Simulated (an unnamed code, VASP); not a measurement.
NaH in VASP and in the unnamed code

```
Na H
1.0
    -0.00599    2.39751    2.39751
     2.39751   -0.00599    2.39751
     2.39152    2.39152    0.00000
Na H
1 1
Direct
  0.00000 0.00000 0.00000
  0.50000 0.50000 0.50000
```

Change from the starting cell: shear_xy strain -0.5%.

Alike in both runs: task single point; functional HSE06; k mesh 6 × 6 × 6; no spin polarisation.

|  | VASP | unnamed code |
| --- | --- | --- |
| version | VASP 6.6.1 | unnamed code |
| potentials or method | VASP PAW PBE potentials, release 64 (Na_pv, H) | plane waves, PAW |
| plane-wave cutoff (eV) | 520 | 420 |
| occupations | gaussian, width 0.01 eV | fixed |
| valence electrons in the cell | 8 | 10 |

|  | VASP | unnamed code | unnamed code less VASP |
| --- | --- | --- | --- |
| gap on the k mesh at the Fermi level (eV) | 4.88 | 4.88 | +0.005 |
| pressure (GPa) | 0.2 | 0.2 | -0.02 |
| traceless stress, the component that is largest in VASP (GPa) | 0.12 | 0.12 | 0.000 |

VASP's potentials hold 8 valence electrons a cell and the unnamed code's 10, so a difference there can come from the potentials and not from the codes. The unnamed code's warnings: stress exchange threshold loose, stress scf threshold loose.

Run times:

|  | VASP | unnamed code |
| --- | --- | --- |
| wall time | not given | 23 s |
| run on | 1 core | 2 threads |
| processor | Intel Xeon Platinum 8488C (Sapphire Rapids) | Arm Neoverse V1 |
| launch command | `mpirun -np 1 vasp_std > vasp.out` | `dft run input.yaml --threads 2 --pin off --max-ram 2211MiB --backend cpu --events-out ev --progress --plain --runs-dir out` |

Each time is that of a single run on a host shared with other jobs, which can slow it. A time includes anything else that the run computed. The unnamed code was a development build.
